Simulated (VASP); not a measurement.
A run of VASP 6.6.1 is set up as follows.

The input INCAR:

```
ALGO = Normal
EDIFF = 1E-7
ENCUT = 520
GGA = PE
ISIF = 2
ISMEAR = 0
LASPH = True
LCHARG = False
LREAL = False
LWAVE = False
NBANDS = 42
NELM = 80
PREC = Accurate
SIGMA = 0.1
```

The input KPOINTS:

```
k-points
0
Gamma
  4 6 4
```

POSCAR

```
YTaP2
1.0
    6.4826728918      0.0000000000      0.0000000000
    0.0000000000      3.6846485731      0.0000000000
   -0.0561494475      0.0000000000      6.5424445533
Y Ta P
2 2 4
Direct
    0.7415166388      0.7500000000      0.0068626996
    0.2584833612      0.2500000000      0.9931373004
    0.7881947939      0.7500000000      0.5030853874
    0.2118052061      0.2500000000      0.4969146126
    0.9144032737      0.2500000000      0.7391058380
    0.4220584807      0.7500000000      0.6996132880
    0.0855967263      0.7500000000      0.2608941620
    0.5779415193      0.2500000000      0.3003867120
```

Potentials or basis: VASP PAW PBE potentials, release 64 (Y_sv, Ta_pv, P).

Launch:

```console
$ cat potpaw_PBE.64/Y_sv/POTCAR potpaw_PBE.64/Ta_pv/POTCAR potpaw_PBE.64/P/POTCAR > POTCAR
$ mpirun -np 1 vasp_std > vasp.out
```

Task: Estimate the pressure.

Result: -0.1 GPa.

Task: Predict the band gap on the k mesh.

Result: Zero (bands 32 and 33 overlap by 0.01 eV).

Forces in eV/Å, atoms in the order of the input:
```
Y    0.016  0.000  0.002
Y   -0.016  0.000 -0.002
Ta   0.019  0.000  0.014
Ta  -0.019  0.000 -0.014
P    0.002  0.000 -0.002
P    0.020  0.000  0.020
P   -0.002  0.000  0.002
P   -0.020  0.000 -0.020
```

Caveat: spin-orbit coupling is left out, which moves the levels of the heavy elements.

The PBE single point behind this (8 atoms in its input) took 2.1 min of wall time on one MPI rank of Intel Xeon 6975P-C (Granite Rapids). The host was shared with other jobs.
